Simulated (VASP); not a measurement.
# ReO3F (Re(O)3(F)) in VASP: further runs

ReO3F (Re(O)3(F)) is run at these levels: PBE; tasks: single point.

Everything below comes from runs of VASP 6.6.1. Logs are shortened: lines on timing, memory, paths and dates and some standing lists are left out, and cuts for length are marked.

## 1. The cell of the first run

The cell holds a molecule in a box, 5 atoms: a = 11.090 Å, b = 11.090 Å, c = 11.090 Å, α = 90.00°, β = 90.00°, γ = 90.00°.

## 2. Single point, PBE

File INCAR:

```
ALGO = Normal
EDIFF = 1E-6
ENCUT = 520
GGA = PE
ISIF = 2
ISMEAR = 0
LASPH = True
LCHARG = False
LREAL = False
LWAVE = False
NBANDS = 24
NELM = 60
PREC = Accurate
SIGMA = 0.01
```

File KPOINTS:

```
k-points
0
Gamma
  1 1 1
```

File POSCAR:

```
ReO3F
1.0
   11.0900000000      0.0000000000      0.0000000000
    0.0000000000     11.0900000000      0.0000000000
    0.0000000000      0.0000000000     11.0900000000
Re O F
1 3 1
Direct
    0.5029738500      0.4967421100      0.5029738500
    0.5939450000      0.5826041500      0.5939450000
    0.4171118100      0.4057709600      0.5939450000
    0.5939450000      0.4057709600      0.4171118100
    0.4057709600      0.5939450000      0.4057709600
```

Potentials or basis: VASP PAW PBE potentials, release 64 (Re, O, F).

Started as:

```bash
$ cat potpaw_PBE.64/Re/POTCAR potpaw_PBE.64/O/POTCAR potpaw_PBE.64/F/POTCAR > POTCAR
$ mpirun -np 1 vasp_gam > vasp.out
```

OUTCAR:

```text
EDIFF = 1E-6
   ENCUT = 520
   GGA = PE
   ISIF = 2
   ISMEAR = 0
   LASPH = True
   LREAL = False
   NELM = 60
   PREC = Accurate

 ion  position               nearest neighbor table
   1  0.503  0.497  0.503-   3 1.72   4 1.72   2 1.72   5 1.87
   2  0.594  0.583  0.594-   1 1.72
   3  0.417  0.406  0.594-   1 1.72
   4  0.594  0.406  0.417-   1 1.72
   5  0.406  0.594  0.406-   1 1.87

  LATTYP: Found a simple cubic cell.
 ALAT       =    11.0900000000

  Lattice vectors:

 A1 = (  11.0900000000,   0.0000000000,   0.0000000000)
 A2 = (   0.0000000000,  11.0900000000,   0.0000000000)
 A3 = (   0.0000000000,   0.0000000000,  11.0900000000)

Analysis of symmetry for initial positions (statically):
=====================================================================
 Subroutine PRICEL returns:
 Original cell was already a primitive cell.

 Routine SETGRP: Setting up the symmetry group for a
 simple cubic supercell.

 Subroutine GETGRP returns: Found  6 space group operations
 (whereof  2 operations were pure point group operations)
 out of a pool of 48 trial point group operations.

The static configuration has the point symmetry C_1h.
 The point group associated with its full space group is C_3v.

Analysis of symmetry for dynamics (positions and initial velocities):
=====================================================================
 Subroutine PRICEL returns:
 Original cell was already a primitive cell.

 Routine SETGRP: Setting up the symmetry group for a
 simple cubic supercell.

 Subroutine GETGRP returns: Found  6 space group operations
 (whereof  2 operations were pure point group operations)
 out of a pool of 48 trial point group operations.

The dynamic configuration has the point symmetry C_1h.
 The point group associated with its full space group is C_3v.

 Subroutine INISYM returns: Found  6 space group operations
 (whereof  2 operations are pure point group operations),
 and found     1 'primitive' translations

----------------------------------------------------------------------------------------

                                     Primitive cell

  volume of cell :    1363.9380

  direct lattice vectors                    reciprocal lattice vectors
    11.090000000  0.000000000  0.000000000     0.090171326  0.000000000  0.000000000
     0.000000000 11.090000000  0.000000000     0.000000000  0.090171326  0.000000000
     0.000000000  0.000000000 11.090000000     0.000000000  0.000000000  0.090171326

  length of vectors
    11.090000000 11.090000000 11.090000000     0.090171326  0.090171326  0.090171326

  position of ions in fractional coordinates (direct lattice)
     0.502973850  0.496742110  0.502973850
     0.593945000  0.582604150  0.593945000
     0.417111810  0.405770960  0.593945000
     0.593945000  0.405770960  0.417111810
     0.405770960  0.593945000  0.405770960

  ion indices of the primitive-cell ions
   primitive index   ion index
                 1           1
                 2           2
                 3           3
                 4           4
                 5           5

----------------------------------------------------------------------------------------

 KPOINTS: k-points

Automatic generation of k-mesh.
 Grid dimensions read from file:
 generate k-points for:    1    1    1

 Generating k-lattice:

  Cartesian coordinates                     Fractional coordinates (reciprocal lattice)
     0.090171326  0.000000000  0.000000000     1.000000000  0.000000000  0.000000000
     0.000000000  0.090171326  0.000000000     0.000000000  1.000000000  0.000000000
     0.000000000  0.000000000  0.090171326     0.000000000  0.000000000  1.000000000

  Length of vectors
     0.090171326  0.090171326  0.090171326

  Shift w.r.t. Gamma in fractional coordinates (k-lattice)
     0.000000000  0.000000000  0.000000000

 Subroutine IBZKPT returns following result:
 ===========================================

 Found      1 irreducible k-points:

 Following reciprocal coordinates:
            Coordinates               Weight
  0.000000  0.000000  0.000000      1.000000
   k-points           NKPTS =      1   k-points in BZ     NKDIM =      1   number of bands    NBANDS=     24
   number of dos      NEDOS =    301   number of ions     NIONS =      5
   total plane-waves  NPLWV = 592704
   dimension x,y,z NGX =    84 NGY =   84 NGZ =   84
   dimension x,y,z NGXF=   168 NGYF=  168 NGZF=  168
   ions per type =               1   3   1
   NGX,Y,Z   is equivalent  to a cutoff of  12.59, 12.59, 12.59 a.u.
   NGXF,Y,Z  is equivalent  to a cutoff of  25.18, 25.18, 25.18 a.u.
 SYSTEM =  unknown system
   PREC   = accura    normal or accurate (medium, high low for compatibility)
   ISTART =      0    job   : 0-new  1-cont  2-samecut
   ICHARG =      2    charge: 1-file 2-atom 10-const
   ISPIN  =      1    spin polarized calculation?
   LNONCOLLINEAR =      F non collinear calculations
   LSORBIT =      F    spin-orbit coupling
   LASPH  =      T    aspherical Exc in radial PAW
   ENCUT  =  520.0 eV  38.22 Ry    6.18 a.u.  20.62 20.62 20.62*2*pi/ulx,y,z
   NELM   =     60;   NELMIN=  2; NELMDL= -5     # of ELM steps
   EDIFF  = 0.1E-05   stopping-criterion for ELM
   LREAL  =      F    real-space projection
   EDIFFG = 0.1E-04   stopping-criterion for IOM
   NSW    =      0    number of steps for IOM
   IBRION =     -1    ionic relax: 0-MD 1-quasi-New 2-CG
   NFREE  =      0    steps in history (QN), initial steepest desc. (CG)
   ISIF   =      2    stress and relaxation
   ISYM   =      2    0-nonsym 1-usesym 2-fastsym
   POTIM  = 0.5000    time-step for ionic-motion
   TEBEG  =    0.0;   TEEND  =   0.0 temperature during run
   PSTRESS=    0.0 pullay stress
   NELECT =      32.0000    total number of electrons
   NUPDOWN=      -1.0000    fix difference up-down
   EMIN   =  10.00;   EMAX   =-10.00  energy-range for DOS
   EFERMI =   0.00;   METHOD = LEGACY
   ISMEAR =     0;   SIGMA  =   0.01  broadening in eV -4-tet -1-fermi 0-gaus
   EFERMI_NEDOS =   21; number of points for ismear=-14 and -15
   IALGO  =     38    algorithm
   IMIX   =      4    mixing-type and parameters
     AMIX     =   0.40;   BMIX     =  1.00
     AMIX_MAG =   1.60;   BMIX_MAG =  1.00
  volume/ion in A,a.u.               =     272.79      1840.86
  Fermi-wavevector in a.u.,A,eV,Ry     =   0.468662  0.885643  2.988442  0.219644
  Thomas-Fermi vector in A             =   1.459768
   LORBIT       =      0    0 simple, 1 ext, 2 COOP (PROOUT), +10 PAW based schemes
   GGA     = PE    functional components
   LHFCALC =     F    Hartree Fock is set to
   AEXX    =    0.0000 exact exchange contribution
   IVDW    =     0    specifies the selected vdW correction
   LEPSILON=     F    determine dielectric tensor
   LRPA    =     F    only Hartree local field effects (RPA)
 non-spin polarized calculation
 Gauss-broadening in eV      SIGMA  =   0.01
  energy-cutoff  :      520.00
  volume of cell :     1363.94
 maximum number of plane-waves:     18393
 NGX is ok and might be reduce to    84
   NGX = 41   NGY = 41   NGZ = 41

 number of electron      31.9999990 magnetization

 Free energy of the ion-electron system (eV)
  ---------------------------------------------------
  ext. energy  EPLUGINS =         0.00000000
  ---------------------------------------------------
  free energy    TOTEN  =       -37.08180600 eV

  energy without entropy =      -37.08180600  energy(sigma->0) =      -37.08180600

 E-fermi :  -8.0600     XC(G=0):  -0.9552

 val. band max:       -8.1491773287   @ k =   0.0000   0.0000   0.0000
 cond. band min:      -3.9313360513   @ k =   0.0000   0.0000   0.0000
 fundamental gap:      4.2178412774
 Fermi energy:        -8.0600012188

 k-point     1 :       0.0000    0.0000    0.0000
  band No.  band energies     occupation
      1     -30.2873      2.00000
      2     -24.5438      2.00000
      3     -24.1853      2.00000
      4     -24.1853      2.00000
      5     -13.1530      2.00000
      6     -12.2217      2.00000
      7     -12.2217      2.00000
      8     -11.7812      2.00000
      9     -11.7812      2.00000
     10     -10.7430      2.00000
     11     -10.2228      2.00000
     12     -10.2227      2.00000
     13      -9.3852      2.00000
     14      -8.5677      2.00000
     15      -8.5677      2.00000
     16      -8.1492      2.00000
     17      -3.9313      0.00000
     18      -3.9313      0.00000
     19      -2.9430      0.00000
     20      -1.7014      0.00000
     21      -1.7014      0.00000
     22      -1.0182      0.00000
     23       0.5843      0.00000
     24       0.8616      0.00000

------------------------ aborting loop because EDIFF is reached ----------------------------------------

  FORCE on cell =-STRESS in cart. coord.  units (eV):
  Direction    XX          YY          ZZ          XY          YZ          ZX
  --------------------------------------------------------------------------------------
  -------------------------------------------------------------------------------------
  Total        0.5804328      0.5804328      0.5804328      0.1817425      0.1817425     -0.1817425
  in kB        0.6818171      0.6818171      0.6818171      0.2134875      0.2134875     -0.2134875
  external PRESSURE =       0.6818171 kB  Pullay stress =       0.0000000 kB

 VOLUME and BASIS-vectors are now :
 -----------------------------------------------------------------------------
  energy-cutoff  :      520.00
  volume of cell :     1363.94
      direct lattice vectors                 reciprocal lattice vectors
    11.090000000  0.000000000  0.000000000     0.090171326  0.000000000  0.000000000
     0.000000000 11.090000000  0.000000000     0.000000000  0.090171326  0.000000000
     0.000000000  0.000000000 11.090000000     0.000000000  0.000000000  0.090171326

 POSITION                                       TOTAL-FORCE (eV/Angst)
 -----------------------------------------------------------------------------------
      5.57798      5.50887      5.57798        -0.078071      0.078071     -0.078071
      6.58685      6.46108      6.58685         0.196386      0.255508      0.196386
      4.62577      4.50000      6.58685        -0.255508     -0.196386      0.196386
      6.58685      4.50000      4.62577         0.196386     -0.196386     -0.255508
      4.50000      6.58685      4.50000        -0.059193      0.059193     -0.059193
 -----------------------------------------------------------------------------------
    total drift:                                0.000557     -0.000568      0.000557

  FREE ENERGIE OF THE ION-ELECTRON SYSTEM (eV)
  ---------------------------------------------------
  free  energy   TOTEN  =       -37.0818060006 eV

  energy  without entropy=      -37.0818060006  energy(sigma->0) =      -37.08180600
```

Run time: 78 s. Hardware: 1 thread of AMD EPYC 9R45 (Zen 5), shared host; peak memory 1 GiB.

Results:

```yaml
Free_energy: -37.0818 eV
Largest_force: 0.377 eV/Å
Gap_between_the_frontier_levels: 4.22 eV
```

Forces in eV/Å, atoms in the order of the input:
```
Re  -0.078  0.078 -0.078
O    0.196  0.256  0.196
O   -0.256 -0.196  0.196
O    0.196 -0.196 -0.256
F   -0.059  0.059 -0.059
```

Caveat: spin-orbit coupling is left out, which moves the levels of the heavy elements.

(Continued in part 2 of 2.)
